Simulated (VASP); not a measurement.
Input of a VASP 6.6.1 run:

File INCAR:

```
SYSTEM = HCl
PREC     = Accurate       ! precision mode
ENCUT    = 1000           ! plane-wave cutoff, eV
EDIFF    = 1E-6           ! SCF threshold, eV
ISMEAR   = 0              ! smearing method
SIGMA    = 0.005          ! smearing width, eV
LREAL    = .False.        ! projectors in reciprocal space
LASPH    = .True.         ! aspherical terms in the spheres
NELM     = 120            ! most SCF steps
ALGO     = Normal         ! electronic algorithm
ISIF     = 2              ! what is computed and relaxed
LWAVE    = .False.        ! write WAVECAR
LCHARG   = .False.        ! write CHGCAR
GGA      = PE             ! functional
ISYM     = 0            
NBANDS   = 11             ! bands
GGA_COMPAT= .False.      
NELMDL   = -8
```

Contents of KPOINTS:

```
regular mesh
0
Gamma
  1 1 1
  0 0 0
```

File POSCAR:

```
HCl
1.0
   15.0000000000      0.0000000000      0.0000000000
    0.0000000000     15.5000000000      0.0000000000
    0.0000000000      0.0000000000     16.0000000000
Cl H
1 1
Direct
    0.4631272920      0.4989921834      0.4793614285
    0.5368727080      0.5010078166      0.5206385715
```

Potentials or basis: VASP PAW PBE potentials, release 64 (Cl, H_h).

The run is started by

```console
$ cat potpaw_PBE.64/Cl/POTCAR potpaw_PBE.64/H_h/POTCAR > POTCAR
$ mpirun -np 1 vasp_gam > vasp.out
```

(1) Estimate the gap between the frontier levels.

(2) What does it give for the largest force?

Answers

(1) 6.85 eV.

(2) 0.133 eV/Å.

Run time: the PBE single point behind this (2 atoms in its input) took 12 min of wall time on one MPI rank of Intel Xeon Platinum 8259CL (Skylake/Cascade Lake). The host was shared with other jobs.
